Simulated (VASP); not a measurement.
# Er4Cl (P4/mmm) in VASP: single point with PBE

Aim: the single point of Er4Cl with PBE.

All numbers are computed with VASP 6.6.1; they aren't measurements. Logs are shortened: lines on timing, memory, paths and dates and some standing lists are left out, and cuts for length are marked.

### 1 The cell of the first run

Symmetry: P4/mmm, No. 123, tetragonal system. The conventional cell has a = 7.617 Å, b = 7.617 Å, c = 3.150 Å, α = 90.00°, β = 90.00°, γ = 90.00°. Within 4.2 Å of Er (site symmetry m2m) lie 5 Er at 3.13 to 3.17 Å and 2 Cl at 4.12 Å. Cl (site symmetry 4/mmm) has 2 Cl at 3.15 Å and 8 Er at 4.12 Å within 4.2 Å.

The cell was generated, and may not be a known phase.

### 2 Single point, PBE

Contents of INCAR:

```
PREC     = Accurate       # precision mode
ENCUT    = 690            # plane-wave cutoff, eV
EDIFF    = 1E-6           # SCF threshold, eV
ISMEAR   = 0              # smearing method
SIGMA    = 0.1            # smearing width, eV
LREAL    = F              # projectors in reciprocal space
LASPH    = T              # aspherical terms in the spheres
NELM     = 300            # most SCF steps
ALGO     = All            # electronic algorithm
ISIF     = 2              # what is computed and relaxed
LWAVE    = F              # write WAVECAR
LCHARG   = F              # write CHGCAR
GGA      = PE             # functional
NBANDS   = 56             # bands
GGA_COMPAT= F            
LMAXMIX  = 6              # l up to which the mixer works
ISEARCH  = 1            
KPAR     = 4
```

Contents of KPOINTS:

```
Automatic mesh
0
Gamma
  2 2 6
```

Contents of POSCAR:

```
Er4Cl
1.0
    7.6173401371      0.0000000000      0.0000000000
    0.0000000000      7.6173401371      0.0000000000
    0.0000000000      0.0000000000      3.1495498873
Er Cl
4 1
Direct
    0.7944858942      0.5000000000      0.0000000000
    0.2055141058      0.5000000000      0.0000000000
    0.5000000000      0.2055141058      0.0000000000
    0.5000000000      0.7944858942      0.0000000000
    0.0000000000      0.0000000000      0.0000000000
```

Potentials or basis: VASP PAW PBE potentials, release 64 (Er, Cl).

On the command line:

```sh
> cat potpaw_PBE.64/Er/POTCAR potpaw_PBE.64/Cl/POTCAR > POTCAR
> mpirun -np 4 vasp_std > vasp.out
```

OUTCAR:

```text
PREC = Accurate
   ENCUT = 690
   EDIFF = 1E-6
   ISMEAR = 0
   LREAL = F
   LASPH = T
   NELM = 300
   ISIF = 2
   GGA = PE

 ion  position               nearest neighbor table
   1  0.794  0.500  0.000-   2 3.13   3 3.17   4 3.17
   2  0.206  0.500  0.000-   1 3.13   3 3.17   4 3.17
   3  0.500  0.206  0.000-   4 3.13   2 3.17   1 3.17
   4  0.500  0.794  0.000-   3 3.13   2 3.17   1 3.17
   5  0.000  0.000  0.000-

  LATTYP: Found a simple tetragonal cell.
 ALAT       =     7.6173401371
 C/A-ratio  =     0.4134710845

  Lattice vectors:

 A1 = (   7.6173401371,   0.0000000000,   0.0000000000)
 A2 = (   0.0000000000,   7.6173401371,   0.0000000000)
 A3 = (   0.0000000000,   0.0000000000,   3.1495498873)

Analysis of symmetry for initial positions (statically):
=====================================================================
 Subroutine PRICEL returns:
 Original cell was already a primitive cell.

 Routine SETGRP: Setting up the symmetry group for a
 simple tetragonal supercell.

 Subroutine GETGRP returns: Found 16 space group operations
 (whereof 16 operations were pure point group operations)
 out of a pool of 16 trial point group operations.

The static configuration has the point symmetry D_4h.

Analysis of symmetry for dynamics (positions and initial velocities):
=====================================================================
 Subroutine PRICEL returns:
 Original cell was already a primitive cell.

 Routine SETGRP: Setting up the symmetry group for a
 simple tetragonal supercell.

 Subroutine GETGRP returns: Found 16 space group operations
 (whereof 16 operations were pure point group operations)
 out of a pool of 16 trial point group operations.

The dynamic configuration has the point symmetry D_4h.

 Subroutine INISYM returns: Found 16 space group operations
 (whereof 16 operations are pure point group operations),
 and found     1 'primitive' translations

----------------------------------------------------------------------------------------

                                     Primitive cell

  volume of cell :     182.7491

  direct lattice vectors                    reciprocal lattice vectors
     7.617340137  0.000000000  0.000000000     0.131279421  0.000000000  0.000000000
     0.000000000  7.617340137  0.000000000     0.000000000  0.131279421  0.000000000
     0.000000000  0.000000000  3.149549887     0.000000000  0.000000000  0.317505687

  length of vectors
     7.617340137  7.617340137  3.149549887     0.131279421  0.131279421  0.317505687

  position of ions in fractional coordinates (direct lattice)
     0.794485894  0.500000000  0.000000000
     0.205514106  0.500000000  0.000000000
     0.500000000  0.205514106  0.000000000
     0.500000000  0.794485894  0.000000000
     0.000000000  0.000000000  0.000000000

  ion indices of the primitive-cell ions
   primitive index   ion index
                 1           1
                 2           2
                 3           3
                 4           4
                 5           5

----------------------------------------------------------------------------------------

 KPOINTS: Automatic mesh

Automatic generation of k-mesh.
 Grid dimensions read from file:
 generate k-points for:    2    2    6

 Generating k-lattice:

  Cartesian coordinates                     Fractional coordinates (reciprocal lattice)
     0.065639710  0.000000000  0.000000000     0.500000000  0.000000000  0.000000000
     0.000000000  0.065639710  0.000000000     0.000000000  0.500000000  0.000000000
     0.000000000  0.000000000  0.052917614     0.000000000  0.000000000  0.166666667

  Length of vectors
     0.065639710  0.065639710  0.052917614

  Shift w.r.t. Gamma in fractional coordinates (k-lattice)
     0.000000000  0.000000000  0.000000000

 Subroutine IBZKPT returns following result:
 ===========================================

 Found     12 irreducible k-points:

 Following reciprocal coordinates:
            Coordinates               Weight
  0.000000  0.000000  0.000000      1.000000
  0.500000  0.000000  0.000000      2.000000
  0.500000  0.500000  0.000000      1.000000
  0.000000  0.000000  0.166667      2.000000
  0.500000  0.000000  0.166667      4.000000
  0.500000  0.500000  0.166667      2.000000
  0.000000  0.000000  0.333333      2.000000
  0.500000  0.000000  0.333333      4.000000
  0.500000  0.500000  0.333333      2.000000
  0.000000  0.000000  0.500000      1.000000
  0.500000  0.000000  0.500000      2.000000
  0.500000  0.500000  0.500000      1.000000
   k-points           NKPTS =     12   k-points in BZ     NKDIM =     12   number of bands    NBANDS=     56
   number of dos      NEDOS =    301   number of ions     NIONS =      5
   total plane-waves  NPLWV = 137200
   dimension x,y,z NGX =    70 NGY =   70 NGZ =   28
   dimension x,y,z NGXF=   140 NGYF=  140 NGZF=   56
   ions per type =               4   1
   NGX,Y,Z   is equivalent  to a cutoff of  15.28, 15.28, 14.78 a.u.
   NGXF,Y,Z  is equivalent  to a cutoff of  30.55, 30.55, 29.56 a.u.
 SYSTEM =  unknown system
   PREC   = accura    normal or accurate (medium, high low for compatibility)
   ISTART =      0    job   : 0-new  1-cont  2-samecut
   ICHARG =      2    charge: 1-file 2-atom 10-const
   ISPIN  =      1    spin polarized calculation?
   LNONCOLLINEAR =      F non collinear calculations
   LSORBIT =      F    spin-orbit coupling
   LASPH  =      T    aspherical Exc in radial PAW
   ENCUT  =  690.0 eV  50.71 Ry    7.12 a.u.  16.31 16.31  6.75*2*pi/ulx,y,z
   NELM   =    300;   NELMIN=  2; NELMDL= -5     # of ELM steps
   EDIFF  = 0.1E-05   stopping-criterion for ELM
   LREAL  =      F    real-space projection
   EDIFFG = 0.1E-04   stopping-criterion for IOM
   NSW    =      0    number of steps for IOM
   IBRION =     -1    ionic relax: 0-MD 1-quasi-New 2-CG
   NFREE  =      0    steps in history (QN), initial steepest desc. (CG)
   ISIF   =      2    stress and relaxation
   ISYM   =      2    0-nonsym 1-usesym 2-fastsym
   POTIM  = 0.5000    time-step for ionic-motion
   TEBEG  =    0.0;   TEEND  =   0.0 temperature during run
   PSTRESS=    0.0 pullay stress
   NELECT =      95.0000    total number of electrons
   NUPDOWN=      -1.0000    fix difference up-down
   EMIN   =  10.00;   EMAX   =-10.00  energy-range for DOS
   EFERMI =   0.00;   METHOD = LEGACY
   ISMEAR =     0;   SIGMA  =   0.10  broadening in eV -4-tet -1-fermi 0-gaus
   EFERMI_NEDOS =   21; number of points for ismear=-14 and -15
   IALGO  =     58    algorithm
   IMIX   =      4    mixing-type and parameters
     AMIX     =   0.40;   BMIX     =  1.00
     AMIX_MAG =   1.60;   BMIX_MAG =  1.00
  volume/ion in A,a.u.               =      36.55       246.65
  Fermi-wavevector in a.u.,A,eV,Ry     =   1.316329  2.487500 23.575099  1.732721
  Thomas-Fermi vector in A             =   2.446448
   LORBIT       =      0    0 simple, 1 ext, 2 COOP (PROOUT), +10 PAW based schemes
   GGA     = PE    functional components
   LHFCALC =     F    Hartree Fock is set to
   AEXX    =    0.0000 exact exchange contribution
   IVDW    =     0    specifies the selected vdW correction
   LEPSILON=     F    determine dielectric tensor
   LRPA    =     F    only Hartree local field effects (RPA)
 non-spin polarized calculation
 Gauss-broadening in eV      SIGMA  =   0.10
  energy-cutoff  :      690.00
  volume of cell :      182.75
 maximum number of plane-waves:      7545
 NGX is ok and might be reduce to    70
   NGX = 33   NGY = 33   NGZ = 13

 number of electron      94.9999985 magnetization

 Free energy of the ion-electron system (eV)
  ---------------------------------------------------
  ext. energy  EPLUGINS =         0.00000000
  ---------------------------------------------------
  free energy    TOTEN  =       -14.92674701 eV

  energy without entropy =      -14.39013903  energy(sigma->0) =      -14.65844302

 E-fermi :   1.1848     XC(G=0):  -8.7261

 val. band max:        1.1882516059   @ k =   0.0000   0.0000   0.0000
 cond. band min:       1.1894658462   @ k =   0.0000   0.0000   0.1667
 fundamental gap:      0.0012142403
 Fermi energy:         1.1847662780

 k-point     1 :       0.0000    0.0000    0.0000
  band No.  band energies     occupation
      1     -47.2151      2.00000
      2     -47.1551      2.00000
      3     -47.1493      2.00000
      4     -47.1493      2.00000
      5     -22.1622      2.00000
      6     -21.8964      2.00000
[... 48 lines left out ...]
     55       2.5006      0.00000
     56       2.5139      0.00000

 k-point     2 :       0.5000    0.0000    0.0000
  band No.  band energies     occupation
      1     -47.2023      2.00000
      2     -47.1849      2.00000
      3     -47.1493      2.00000
      4     -47.1323      2.00000
      5     -22.0240      2.00000
      6     -22.0232      2.00000
[... 48 lines left out ...]
     55       2.1463      0.00000
     56       2.3470      0.00000

 k-point     3 :       0.5000    0.5000    0.0000
  band No.  band energies     occupation
      1     -47.1849      2.00000
      2     -47.1849      2.00000
      3     -47.1797      2.00000
      4     -47.1193      2.00000
      5     -22.0102      2.00000
      6     -22.0102      2.00000
[... 464 lines left out ...]
 k-point    11 :       0.5000    0.0000    0.5000
  band No.  band energies     occupation
      1     -47.1369      2.00000
      2     -47.1200      2.00000
      3     -47.0854      2.00000
      4     -47.0689      2.00000
      5     -22.1049      2.00000
      6     -22.0655      2.00000
[... 48 lines left out ...]
     55       2.0856      0.00000
     56       2.3354      0.00000

 k-point    12 :       0.5000    0.5000    0.5000
  band No.  band energies     occupation
      1     -47.1201      2.00000
      2     -47.1200      2.00000
      3     -47.1150      2.00000
      4     -47.0562      2.00000
      5     -22.0655      2.00000
      6     -22.0655      2.00000
[... 48 lines left out ...]
     55       2.1431      0.00000
     56       2.3739      0.00000

------------------------ aborting loop because EDIFF is reached ----------------------------------------

  FORCE on cell =-STRESS in cart. coord.  units (eV):
  Direction    XX          YY          ZZ          XY          YZ          ZX
  --------------------------------------------------------------------------------------
  -------------------------------------------------------------------------------------
  Total       -0.5291777     -0.5291777      4.6172308      0.0000000      0.0000000      0.0000000
  in kB       -4.6393479     -4.6393479     40.4796709      0.0000000      0.0000000      0.0000000
  external PRESSURE =      10.4003250 kB  Pullay stress =       0.0000000 kB

 VOLUME and BASIS-vectors are now :
 -----------------------------------------------------------------------------
  energy-cutoff  :      690.00
  volume of cell :      182.75
      direct lattice vectors                 reciprocal lattice vectors
     7.617340137  0.000000000  0.000000000     0.131279421  0.000000000  0.000000000
     0.000000000  7.617340137  0.000000000     0.000000000  0.131279421  0.000000000
     0.000000000  0.000000000  3.149549887     0.000000000  0.000000000  0.317505687

 POSITION                                       TOTAL-FORCE (eV/Angst)
 -----------------------------------------------------------------------------------
      6.05187      3.80867      0.00000         0.104446     -0.000000      0.000000
      1.56547      3.80867      0.00000        -0.104446     -0.000000     -0.000000
      3.80867      1.56547      0.00000         0.000000     -0.104446      0.000000
      3.80867      6.05187      0.00000        -0.000000      0.104446     -0.000000
      0.00000      0.00000      0.00000        -0.000000     -0.000000      0.000000
 -----------------------------------------------------------------------------------
    total drift:                                0.000000      0.000000      0.000000

  FREE ENERGIE OF THE ION-ELECTRON SYSTEM (eV)
  ---------------------------------------------------
  free  energy   TOTEN  =       -14.9267470066 eV

  energy  without entropy=      -14.3901423647  energy(sigma->0) =      -14.65844469
```

It took 8.7 min on 4 MPI ranks of Intel Xeon Platinum 8375C at 2.90GHz (Ice Lake), shared host; peak memory 0.62 GiB.

What came out:

* Free energy: -14.9267 eV
* Pressure: 1.0 GPa
* Largest force: 0.104 eV/Å
* Band gap on the k mesh: zero (an odd number of electrons rules out a gap without spin polarisation)

Forces in eV/Å, atoms in the order of the input:
```
Er   0.104  0.000  0.000
Er  -0.104  0.000  0.000
Er   0.000 -0.104  0.000
Er   0.000  0.104  0.000
Cl   0.000  0.000  0.000
```

Levels at points of the mesh, in eV from the Fermi level:
```tsv
k point	band 45	band 46	band 47	band 48	band 49	band 50	band 51	band 52	band 53	band 54
(0.00, 0.00, 0.00)	-0.05	-0.04	-0.04	-0.03	-0.02	0.00	0.01	0.02	0.02	0.65
(0.50, 0.00, 0.00)	-0.05	-0.05	-0.04	-0.03	-0.02	0.00	0.03	0.03	0.27	0.76
(0.50, 0.50, 0.00)	-0.04	-0.03	-0.02	0.00	0.00	0.00	0.05	0.29	0.44	0.53
(0.00, 0.00, 0.50)	-0.01	0.00	0.00	0.01	0.01	0.03	0.15	0.15	0.27	0.48
(0.50, 0.00, 0.50)	-0.02	-0.01	0.00	0.01	0.02	0.03	0.05	0.25	0.56	0.61
(0.50, 0.50, 0.50)	0.00	0.00	0.01	0.01	0.03	0.04	0.13	0.13	0.83	0.83
```

Caveat: the k points lie up to 0.41 Å⁻¹ apart, too coarse for converged energies and pressures of a metal; spin-orbit coupling is left out, which moves the levels of the heavy elements; the run has no spin polarisation; semilocal functionals describe open f shells poorly, which spoils levels, moments and volumes. With open d or f shells a metallic result of PBE can be an artefact of self-interaction; +U or a hybrid may open a gap.
